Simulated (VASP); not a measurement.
# GaP (F-43m) in VASP: relaxation of cell and atoms with LDA

Aim: the relaxation of cell and atoms of GaP with LDA.

Program: VASP 6.6.1. These are calculated values, not measurements. Logs are shortened: lines on timing, memory, paths and dates and some standing lists are left out, and cuts for length are marked.

### 1 The cell of the first run

It takes space group F-43m (No. 216, cubic). Conventional cell: a = 5.451 Å, b = 5.451 Å, c = 5.451 Å, α = 90.00°, β = 90.00°, γ = 90.00°. Within 3.1 Å of Ga (site symmetry -43m) lie 4 P at 2.36 Å. P (site symmetry -43m) has 4 Ga at 2.36 Å within 3.1 Å.

### 2 Relaxation of cell and atoms, LDA

Input file INCAR:

```
PREC = Accurate
ENCUT = 600
EDIFF = 1E-6
ISMEAR = -1
SIGMA = 0.08
LREAL = F
LASPH = T
NELM = 100
ALGO = Normal
ISIF = 3
LWAVE = F
LCHARG = F
IBRION = 2
NSW = 100
EDIFFG = -0.002
```

Input file KPOINTS:

```
Automatic mesh
0
Gamma
  16 16 16
```

Input file POSCAR:

```
GaP
1.0
    0.0000000000      2.7252500000      2.7252500000
    2.7252500000      0.0000000000      2.7252500000
    2.7252500000      2.7252500000      0.0000000000
Ga P
1 1
Direct
    0.0000000000      0.0000000000      0.0000000000
    0.7500000000      0.7500000000      0.7500000000
```

Potentials or basis: VASP PAW LDA potentials, release 64 (Ga_d, P).

The run is started by

```console
cat potpaw_LDA.64/Ga_d/POTCAR potpaw_LDA.64/P/POTCAR > POTCAR
mpirun -np 1 vasp_std > vasp.out
```

OUTCAR:

```text
PREC = Accurate
   ENCUT = 600
   EDIFF = 1E-6
   ISMEAR = -1
   LREAL = F
   LASPH = T
   NELM = 100
   ISIF = 3
   IBRION = 2
   NSW = 100
   EDIFFG = -0.002

 ion  position               nearest neighbor table
   1  0.000  0.000  0.000-   2 2.36   2 2.36   2 2.36   2 2.36
   2  0.750  0.750  0.750-   1 2.36   1 2.36   1 2.36   1 2.36

  LATTYP: Found a face centered cubic cell.
 ALAT       =     5.4505000000

  Lattice vectors:

 A1 = (   0.0000000000,   2.7252500000,   2.7252500000)
 A2 = (   2.7252500000,   0.0000000000,   2.7252500000)
 A3 = (   2.7252500000,   2.7252500000,   0.0000000000)

Analysis of symmetry for initial positions (statically):
=====================================================================
 Subroutine PRICEL returns:
 Original cell was already a primitive cell.

 Routine SETGRP: Setting up the symmetry group for a
 face centered cubic supercell.

 Subroutine GETGRP returns: Found 24 space group operations
 (whereof 24 operations were pure point group operations)
 out of a pool of 48 trial point group operations.

The static configuration has the point symmetry T_d .

Analysis of symmetry for dynamics (positions and initial velocities):
=====================================================================
 Subroutine PRICEL returns:
 Original cell was already a primitive cell.

 Routine SETGRP: Setting up the symmetry group for a
 face centered cubic supercell.

 Subroutine GETGRP returns: Found 24 space group operations
 (whereof 24 operations were pure point group operations)
 out of a pool of 48 trial point group operations.

The dynamic configuration has the point symmetry T_d .

 Subroutine INISYM returns: Found 24 space group operations
 (whereof 24 operations are pure point group operations),
 and found     1 'primitive' translations

----------------------------------------------------------------------------------------

                                     Primitive cell

  volume of cell :      40.4808

  direct lattice vectors                    reciprocal lattice vectors
     0.000000000  2.725250000  2.725250000    -0.183469406  0.183469406  0.183469406
     2.725250000  0.000000000  2.725250000     0.183469406 -0.183469406  0.183469406
     2.725250000  2.725250000  0.000000000     0.183469406  0.183469406 -0.183469406

  length of vectors
     3.854085511  3.854085511  3.854085511     0.317778334  0.317778334  0.317778334

  position of ions in fractional coordinates (direct lattice)
     0.000000000  0.000000000  0.000000000
     0.750000000  0.750000000  0.750000000

  ion indices of the primitive-cell ions
   primitive index   ion index
                 1           1
                 2           2

----------------------------------------------------------------------------------------

 KPOINTS: Automatic mesh

Automatic generation of k-mesh.
 Grid dimensions read from file:
 generate k-points for:   16   16   16

 Generating k-lattice:

  Cartesian coordinates                     Fractional coordinates (reciprocal lattice)
    -0.011466838  0.011466838  0.011466838     0.062500000  0.000000000  0.000000000
     0.011466838 -0.011466838  0.011466838     0.000000000  0.062500000  0.000000000
     0.011466838  0.011466838 -0.011466838     0.000000000  0.000000000  0.062500000

  Length of vectors
     0.019861146  0.019861146  0.019861146

  Shift w.r.t. Gamma in fractional coordinates (k-lattice)
     0.000000000  0.000000000  0.000000000

 Subroutine IBZKPT returns following result:
 ===========================================

 Found    145 irreducible k-points:

 Following reciprocal coordinates:
            Coordinates               Weight
  0.000000  0.000000  0.000000      1.000000
  0.062500  0.000000  0.000000      8.000000
  0.125000  0.000000  0.000000      8.000000
  0.187500  0.000000  0.000000      8.000000
  0.250000  0.000000  0.000000      8.000000
  0.312500  0.000000  0.000000      8.000000
[... 16 lines left out ...]
 -0.125000  0.062500  0.000000     24.000000
 -0.062500  0.062500  0.000000     12.000000
 [... further k-points ...]
   k-points           NKPTS =    145   k-points in BZ     NKDIM =    145   number of bands    NBANDS=     13
   number of dos      NEDOS =    301   number of ions     NIONS =      2
   total plane-waves  NPLWV =  32768
   dimension x,y,z NGX =    32 NGY =   32 NGZ =   32
   dimension x,y,z NGXF=    64 NGYF=   64 NGZF=   64
   ions per type =               1   1
   NGX,Y,Z   is equivalent  to a cutoff of  13.80, 13.80, 13.80 a.u.
   NGXF,Y,Z  is equivalent  to a cutoff of  27.61, 27.61, 27.61 a.u.
 SYSTEM =  unknown system
   PREC   = accura    normal or accurate (medium, high low for compatibility)
   ISTART =      0    job   : 0-new  1-cont  2-samecut
   ICHARG =      2    charge: 1-file 2-atom 10-const
   ISPIN  =      1    spin polarized calculation?
   LNONCOLLINEAR =      F non collinear calculations
   LSORBIT =      F    spin-orbit coupling
   LASPH  =      T    aspherical Exc in radial PAW
   ENCUT  =  600.0 eV  44.10 Ry    6.64 a.u.   7.70  7.70  7.70*2*pi/ulx,y,z
   NELM   =    100;   NELMIN=  2; NELMDL= -5     # of ELM steps
   EDIFF  = 0.1E-05   stopping-criterion for ELM
   LREAL  =      F    real-space projection
   EDIFFG = -.2E-02   stopping-criterion for IOM
   NSW    =    100    number of steps for IOM
   IBRION =      2    ionic relax: 0-MD 1-quasi-New 2-CG
   NFREE  =      1    steps in history (QN), initial steepest desc. (CG)
   ISIF   =      3    stress and relaxation
   ISYM   =      2    0-nonsym 1-usesym 2-fastsym
   POTIM  = 0.5000    time-step for ionic-motion
   TEBEG  =    0.0;   TEEND  =   0.0 temperature during run
   PSTRESS=    0.0 pullay stress
   NELECT =      18.0000    total number of electrons
   NUPDOWN=      -1.0000    fix difference up-down
   EMIN   =  10.00;   EMAX   =-10.00  energy-range for DOS
   EFERMI =   0.00;   METHOD = LEGACY
   ISMEAR =    -1;   SIGMA  =   0.08  broadening in eV -4-tet -1-fermi 0-gaus
   EFERMI_NEDOS =   21; number of points for ismear=-14 and -15
   IALGO  =     38    algorithm
   IMIX   =      4    mixing-type and parameters
     AMIX     =   0.40;   BMIX     =  1.00
     AMIX_MAG =   1.60;   BMIX_MAG =  1.00
  volume/ion in A,a.u.               =      20.24       136.59
  Fermi-wavevector in a.u.,A,eV,Ry     =   1.249538  2.361284 21.243377  1.561344
  Thomas-Fermi vector in A             =   2.383574
   LORBIT       =      0    0 simple, 1 ext, 2 COOP (PROOUT), +10 PAW based schemes
   GGA     = CA    functional components
   LHFCALC =     F    Hartree Fock is set to
   AEXX    =    0.0000 exact exchange contribution
   IVDW    =     0    specifies the selected vdW correction
   LEPSILON=     F    determine dielectric tensor
   LRPA    =     F    only Hartree local field effects (RPA)
 conjugate gradient relaxation of ions
 non-spin polarized calculation
  energy-cutoff  :      600.00
  volume of cell :       40.48
 maximum number of plane-waves:      1369
   NGX = 15   NGY = 15   NGZ = 15

--------------------------------------- Ionic step        1  -------------------------------------------

 number of electron      18.0000003 magnetization

 Free energy of the ion-electron system (eV)
  ---------------------------------------------------
  ext. energy  EPLUGINS =         0.00000000
  ---------------------------------------------------
  free energy    TOTEN  =       -10.44316951 eV

  energy without entropy =      -10.44316692  energy(sigma->0) =      -10.44316821

------------------------ aborting loop because EDIFF is reached ----------------------------------------

  FORCE on cell =-STRESS in cart. coord.  units (eV):
  Direction    XX          YY          ZZ          XY          YZ          ZX
  --------------------------------------------------------------------------------------
  -------------------------------------------------------------------------------------
  Total       -0.6755650     -0.6755650     -0.6755650     -0.0000000      0.0000000      0.0000000
  in kB      -26.7379836    -26.7379836    -26.7379836     -0.0000000      0.0000000      0.0000000
  external PRESSURE =     -26.7379836 kB  Pullay stress =       0.0000000 kB
[... 89 lines left out ...]
  FREE ENERGIE OF THE ION-ELECTRON SYSTEM (eV)
  ---------------------------------------------------
  free  energy   TOTEN  =       -10.4539268666 eV

  energy  without entropy=      -10.4539237793  energy(sigma->0) =      -10.45392532

[... ionic steps 4 to 8 ...]

--------------------------------------- Ionic step        9  -------------------------------------------

 number of electron      18.0000007 magnetization

------------------------ aborting loop because EDIFF is reached ----------------------------------------

  FORCE on cell =-STRESS in cart. coord.  units (eV):
  Direction    XX          YY          ZZ          XY          YZ          ZX
  --------------------------------------------------------------------------------------
  -------------------------------------------------------------------------------------
  Total       -0.0142034     -0.0142034     -0.0142034     -0.0000000      0.0000000     -0.0000000
  in kB       -0.5801204     -0.5801204     -0.5801204     -0.0000000      0.0000000     -0.0000000
  external PRESSURE =      -0.5801204 kB  Pullay stress =       0.0000000 kB
[... 57 lines left out ...]
  energy  without entropy=      -10.4539236967  energy(sigma->0) =      -10.45392524

--------------------------------------- Ionic step       11  -------------------------------------------

 number of electron      18.0000007 magnetization

 Free energy of the ion-electron system (eV)
  ---------------------------------------------------
  ext. energy  EPLUGINS =         0.00000000
  ---------------------------------------------------
  free energy    TOTEN  =       -10.45392682 eV

  energy without entropy =      -10.45392374  energy(sigma->0) =      -10.45392528

 E-fermi :   5.5263     XC(G=0): -10.3056

 val. band max:        4.8336878845   @ k =   0.0000   0.0000   0.0000
 cond. band min:       6.2213074955   @ k =   0.4375   0.4375   0.0000
 fundamental gap:      1.3876196110
 Fermi energy:         5.5262865684

 k-point     1 :       0.0000    0.0000    0.0000
  band No.  band energies     occupation
      1      -9.9282      2.00000
      2      -9.9282      2.00000
      3      -9.9282      2.00000
      4      -9.8201      2.00000
      5      -9.8201      2.00000
      6      -7.9167      2.00000
      7       4.8337      1.99965
      8       4.8337      1.99965
      9       4.8337      1.99965
     10       6.7338      0.00000
     11       8.6186      0.00000
     12       8.6186      0.00000
     13       8.6186      0.00000
[... 353 lines left out ...]
 k-point    24 :      -0.0625    0.0625    0.0000
  band No.  band energies     occupation
      1      -9.9387      2.00000
      2      -9.9253      2.00000
      3      -9.9233      2.00000
      4      -9.8212      2.00000
      5      -9.8193      2.00000
      6      -7.7756      2.00000
      7       3.6758      2.00000
      8       4.4083      2.00000
      9       4.7703      1.99984
     10       7.4063      0.00000
     11       8.6832      0.00000
     12       8.7508      0.00000
     13       9.2409      0.00000

 [... further k-points ...]

------------------------ aborting loop because EDIFF is reached ----------------------------------------

  FORCE on cell =-STRESS in cart. coord.  units (eV):
  Direction    XX          YY          ZZ          XY          YZ          ZX
  --------------------------------------------------------------------------------------
  -------------------------------------------------------------------------------------
  Total       -0.0022448     -0.0022448     -0.0022448      0.0000000      0.0000000     -0.0000000
  in kB       -0.0916936     -0.0916936     -0.0916936      0.0000000      0.0000000     -0.0000000
  external PRESSURE =      -0.0916936 kB  Pullay stress =       0.0000000 kB
[... 17 lines left out ...]
  FREE ENERGIE OF THE ION-ELECTRON SYSTEM (eV)
  ---------------------------------------------------
  free  energy   TOTEN  =       -10.4539268246 eV

  energy  without entropy=      -10.4539237396  energy(sigma->0) =      -10.45392528

 reached required accuracy - stopping structural energy minimisation
```

It took 2.2 min on 1 thread of AMD EPYC 9R45 (Zen 5), shared host; peak memory 0.21 GiB.

Results:

```
Free energy                           : -10.4539 eV
Relaxed volume                        : 19.61 Å³/atom
Relaxed cell                          : a = 3.814 Å, b = 3.814 Å, c = 3.814 Å, α = 60.00°, β = 60.00°, γ = 60.00°
Space group after relaxing (to 0.1 Å) : F-43m (No. 216)
Energy gained by relaxing             : 5.4 meV/atom
Ionic steps                           : 11
Pressure after relaxing               : 0.0 GPa
Band gap on the k mesh                : 1.39 eV (least direct gap 1.90 eV)
```

Step by step:
```csv
step,energy change (eV),largest force (eV/Å),pressure (GPa),volume (Å³)
1,0.0000,0.0000,-2.67,40.48
2,-0.0073,0.0000,1.67,38.53
3,-0.0108,0.0000,-0.08,39.22
4,-0.0108,0.0000,0.11,39.19
5,-0.0107,0.0000,-0.10,39.26
6,-0.0108,0.0000,0.04,39.22
7,-0.0108,0.0000,-0.06,39.23
8,-0.0108,0.0000,0.07,39.22
9,-0.0108,0.0000,-0.06,39.23
10,-0.0108,0.0000,-0.03,39.23
11,-0.0108,0.0000,-0.01,39.22
```

Final structure:
```xyz
2
Lattice="0.0000 2.6968 2.6968 2.6968 0.0000 2.6968 2.6968 2.6968 0.0000" Properties=species:S:1:pos:R:3 pbc="T T T"
Ga    0.0000    0.0000    0.0000
P     4.0451    4.0451    4.0451
```

A k mesh can miss the band edges. LDA usually gives volumes a few per cent too small.
